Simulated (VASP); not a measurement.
# GeCCl2 in VASP: a series of runs, part 2 of 2

VASP 6.6.1. Earlier steps stand in the parts before.

**3. Single point, r2SCAN**

The input, POSCAR:

```
GeCCl2
1.0
    3.3707199490      0.0000000000      0.0000000000
   -1.6853599745      2.9191291049      0.0000000000
    0.0000000000      0.0000000000     32.7574666640
C Ge Cl
1 1 2
Direct
    0.3333333333      0.6666666667      0.3137727492
    0.6666666667      0.3333333333      0.2956253825
    0.3333333333      0.6666666667      0.3690194296
    0.6666666667      0.3333333333      0.2307296663
```

The input, INCAR.step1:

```
PREC = Accurate
ENCUT = 580
ISMEAR = 0
SIGMA = 0.01
LREAL = False
LASPH = True
NELM = 120
LDIPOL = True
IDIPOL = 3
DIPOL = 0.5 0.5 0.302
NBANDS = 24
GGA = PE
ALGO = Normal
EDIFF = 1E-5
LWAVE = True
LCHARG = False
GGA_COMPAT = False
NELMDL = -8
```

The input, INCAR.step2:

```
PREC = Accurate
ENCUT = 580
EDIFF = 1E-6
ISMEAR = 0
SIGMA = 0.01
LREAL = False
LASPH = True
NELM = 120
ALGO = Normal
ISIF = 2
LWAVE = False
LCHARG = False
LDIPOL = True
IDIPOL = 3
DIPOL = 0.5 0.5 0.302
METAGGA = R2SCAN
LMIXTAU = True
NBANDS = 24
ISTART = 1
GGA_COMPAT = False
```

The input, KPOINTS:

```
regular mesh
0
Gamma
  6 6 1
```

Potentials or basis: VASP PAW PBE potentials, release 64 (C, Ge_d, Cl).

Run with:

```console
$ cat potpaw_PBE.64/C/POTCAR potpaw_PBE.64/Ge_d/POTCAR potpaw_PBE.64/Cl/POTCAR > POTCAR
$ cp INCAR.step1 INCAR
$ mpirun -np 1 vasp_std > vasp.out
$ cp INCAR.step2 INCAR
$ mpirun -np 1 vasp_std > vasp.out
```

OUTCAR:

```text
PREC = Accurate
   ENCUT = 580
   EDIFF = 1E-6
   ISMEAR = 0
   LREAL = False
   LASPH = True
   NELM = 120
   ISIF = 2
   METAGGA = R2SCAN
   ISTART = 1

 ion  position               nearest neighbor table
   1  0.333  0.667  0.314-   3 1.81   2 2.03   2 2.03   2 2.03
   2  0.667  0.333  0.296-   1 2.03   1 2.03   1 2.03   4 2.13
   3  0.333  0.667  0.369-   1 1.81
   4  0.667  0.333  0.231-   2 2.13

  LATTYP: Found a hexagonal cell.
 ALAT       =     3.3707199490
 C/A-ratio  =     9.7182403640

  Lattice vectors:

 A1 = (   3.3707199490,   0.0000000000,   0.0000000000)
 A2 = (  -1.6853599745,   2.9191291049,   0.0000000000)
 A3 = (   0.0000000000,   0.0000000000,  32.7574666640)

Analysis of symmetry for initial positions (statically):
=====================================================================
 Subroutine PRICEL returns:
 Original cell was already a primitive cell.

 Routine SETGRP: Setting up the symmetry group for a
 hexagonal supercell.

 Subroutine GETGRP returns: Found  6 space group operations
 (whereof  6 operations were pure point group operations)
 out of a pool of 24 trial point group operations.

The static configuration has the point symmetry C_3v.

Analysis of symmetry for dynamics (positions and initial velocities):
=====================================================================
 Subroutine PRICEL returns:
 Original cell was already a primitive cell.

 Routine SETGRP: Setting up the symmetry group for a
 hexagonal supercell.

 Subroutine GETGRP returns: Found  6 space group operations
 (whereof  6 operations were pure point group operations)
 out of a pool of 24 trial point group operations.

The dynamic configuration has the point symmetry C_3v.

 Subroutine INISYM returns: Found  6 space group operations
 (whereof  6 operations are pure point group operations),
 and found     1 'primitive' translations
[... 103 lines left out ...]
  Fermi-wavevector in a.u.,A,eV,Ry     =   0.758047  1.432501  7.818385  0.574635
  Thomas-Fermi vector in A             =   1.856530
   LORBIT       =      0    0 simple, 1 ext, 2 COOP (PROOUT), +10 PAW based schemes
   METAGGA = R2SCAN    functional components
   LHFCALC =     F    Hartree Fock is set to
   AEXX    =    0.0000 exact exchange contribution
   IVDW    =     0    specifies the selected vdW correction
   LEPSILON=     F    determine dielectric tensor
   LRPA    =     F    only Hartree local field effects (RPA)
 non-spin polarized calculation
 Gauss-broadening in eV      SIGMA  =   0.01
  energy-cutoff  :      580.00
  volume of cell :      322.32
 maximum number of plane-waves:     10365
 NGX is ok and might be reduce to    28
   NGX = 13   NGY = 13   NGZ =129

 number of electron      31.9999998 magnetization

 dipolmoment           0.000000      0.000000     -0.036978 electrons x Angstroem

 Free energy of the ion-electron system (eV)
  ---------------------------------------------------
  ext. energy  EPLUGINS =         0.00000000
  ---------------------------------------------------
  free energy    TOTEN  =       -36.40362473 eV

  energy without entropy =      -36.40362473  energy(sigma->0) =      -36.40362473

 E-fermi :  -3.8229     XC(G=0):  -2.4746

 val. band max:       -3.8716018329   @ k =   0.0000   0.0000   0.0000
 cond. band min:      -1.8373248185   @ k =   0.0000   0.0000   0.0000
 fundamental gap:      2.0342770144
 Fermi energy:        -3.8228845404

 k-point     1 :       0.0000    0.0000    0.0000
  band No.  band energies     occupation
      1     -29.5061      2.00000
      2     -29.3889      2.00000
      3     -29.3889      2.00000
      4     -29.3390      2.00000
      5     -29.3390      2.00000
      6     -21.7723      2.00000
[... 178 lines left out ...]
     23       6.6021      0.00000
     24       6.6250      0.00000

------------------------ aborting loop because EDIFF is reached ----------------------------------------

 vacuum level on the upper side and lower side of the slab       (xc-potential included)        -0.333         0.337

  FORCE on cell =-STRESS in cart. coord.  units (eV):
  Direction    XX          YY          ZZ          XY          YZ          ZX
  --------------------------------------------------------------------------------------
  -------------------------------------------------------------------------------------
  Total        0.0099175      0.0099175     -0.1883842     -0.0000000      0.0000000      0.0000000
  in kB        0.0492976      0.0492976     -0.9364161     -0.0000000      0.0000000      0.0000000
  external PRESSURE =      -0.2792736 kB  Pullay stress =       0.0000000 kB

 VOLUME and BASIS-vectors are now :
 -----------------------------------------------------------------------------
  energy-cutoff  :      580.00
  volume of cell :      322.32
      direct lattice vectors                 reciprocal lattice vectors
     3.370719949  0.000000000  0.000000000     0.296672525  0.171283962  0.000000000
    -1.685359975  2.919129105  0.000000000     0.000000000  0.342567925  0.000000000
     0.000000000  0.000000000 32.757466664     0.000000000  0.000000000  0.030527391

 POSITION                                       TOTAL-FORCE (eV/Angst)
 -----------------------------------------------------------------------------------
     -0.00000      1.94609     10.27840         0.000000     -0.000000      0.083976
      1.68536      0.97304      9.68394        -0.000000     -0.000000     -0.034037
     -0.00000      1.94609     12.08814         0.000000      0.000000     -0.066897
      1.68536      0.97304      7.55812         0.000000     -0.000000      0.016957
 -----------------------------------------------------------------------------------
    total drift:                                0.000001     -0.000001     -0.008589

  FREE ENERGIE OF THE ION-ELECTRON SYSTEM (eV)
  ---------------------------------------------------
  free  energy   TOTEN  =       -36.4036247266 eV

  energy  without entropy=      -36.4036247266  energy(sigma->0) =      -36.40362473

 vacuum level on the upper side and lower side of the slab         1.755         2.435
```

OSZICAR.step1:

```text
N       E                     dE             d eps       ncg     rms          rms(c)
DAV:   1     0.293775369813E+03    0.29378E+03   -0.13654E+04   368   0.132E+03
DAV:   2     0.322724391100E+02   -0.26150E+03   -0.24575E+03   456   0.298E+02
DAV:   3    -0.164768751729E+02   -0.48749E+02   -0.47105E+02   464   0.131E+02
[... 16 lines left out ...]
DAV:  20    -0.174818319750E+02   -0.19948E-04   -0.61377E-07   328   0.959E-03    0.254E-03
DAV:  21    -0.174818690659E+02   -0.37091E-04   -0.10546E-06   272   0.612E-03    0.125E-03
DAV:  22    -0.174818804964E+02   -0.11431E-04   -0.25100E-07   320   0.417E-03    0.791E-04
DAV:  23    -0.174818936470E+02   -0.13151E-04   -0.24313E-07   312   0.273E-03    0.390E-04
DAV:  24    -0.174818963475E+02   -0.27004E-05   -0.79914E-08   312   0.192E-03
   1 F= -.17481896E+02 E0= -.17481896E+02  d E =-.100659E-24
```

It took 9.4 min on 1 thread of Intel Xeon 8481C, shared host; peak memory 0.57 GiB.

What came out:

- Free energy: -36.4036 eV
- Largest force: 0.084 eV/Å
- Band gap on the k mesh: 2.03 eV

Forces on the atoms (eV/Å):
```
C    0.000  0.000  0.084
Ge   0.000  0.000 -0.034
Cl   0.000  0.000 -0.067
Cl   0.000  0.000  0.017
```

Levels at points of the mesh, in eV from the valence-band top:
| k point | band 12 | band 13 | band 14 | band 15 | band 16 | band 17 | band 18 | band 19 | band 20 | band 21 |
| --- | --- | --- | --- | --- | --- | --- | --- | --- | --- | --- |
| (0.00, 0.00, 0.00) | -3.06 | -1.25 | -1.25 | 0.00 | 0.00 | 2.03 | 3.06 | 5.60 | 5.87 | 6.13 |
| (0.50, 0.00, 0.00) | -4.34 | -3.69 | -3.17 | -1.95 | -0.91 | 2.64 | 4.44 | 4.84 | 7.50 | 8.96 |

Caveat: the PAW data sets were made with another functional, which shifts forces and pressure a little.
